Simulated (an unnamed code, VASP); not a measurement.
FeCo3: VASP beside the unnamed code

```xyz
4
Lattice="3.4112 0.0000 0.0000 0.0000 3.4112 0.0000 0.0000 0.0000 3.4112" Properties=species:S:1:pos:R:3 pbc="T T T"
Fe    0.0000    0.0000    0.0000
Co    1.7056    1.7056    0.0000
Co    1.7056    0.0000    1.7056
Co    0.0000    1.7056    1.7056
```

Alike in both runs: functional r2SCAN; k mesh 12 × 12 × 12; occupations gaussian, width 0.1 eV; no spin polarisation.

The unnamed code relaxed the structure, and its values are those at the end. VASP's run is a single point on that final structure, the one shown.

|  | VASP | unnamed code |
| --- | --- | --- |
| version | VASP 6.6.1 | unnamed code |
| potentials or method | VASP PAW PBE potentials, release 64 (Fe, Co) | scalar-relativistic, plane waves, PAW |
| plane-wave cutoff (eV) | 520 | 500 |
| valence electrons in the cell | 35 | 67 |

The unnamed code gave:

* gap on the k mesh at the Fermi level (eV): none
* pressure (GPa): 0.0

Q: Which values does VASP return?

A: gap on the k mesh at the Fermi level (eV): none; pressure (GPa): 0.3.

VASP's potentials were made for PBE, not for r2SCAN. A gap of «none» marks a metal or a gap that the smearing closes. VASP's potentials hold 35 valence electrons a cell and the unnamed code's 67, so a difference there can come from the potentials and not from the codes.

Cost of the runs:

|  | VASP | unnamed code |
| --- | --- | --- |
| wall time | not given | 97 s |
| run on | 1 core | 1 thread |
| processor | Intel Xeon 6975P-C (Granite Rapids) | virtual AMD Turin (Zen 5) |
| launch command | `mpirun -np 1 vasp_std > vasp.out` | `dft run input.yaml --threads 1 --pin off --max-ram 2560MiB --backend cpu --events-out ev --progress --plain --runs-dir out` |

Each time is that of a single run on a host shared with other jobs, which can slow it. The unnamed code's time covers its whole relaxation, of 8 steps. The unnamed code was a development build. These times show the scale of the cost.
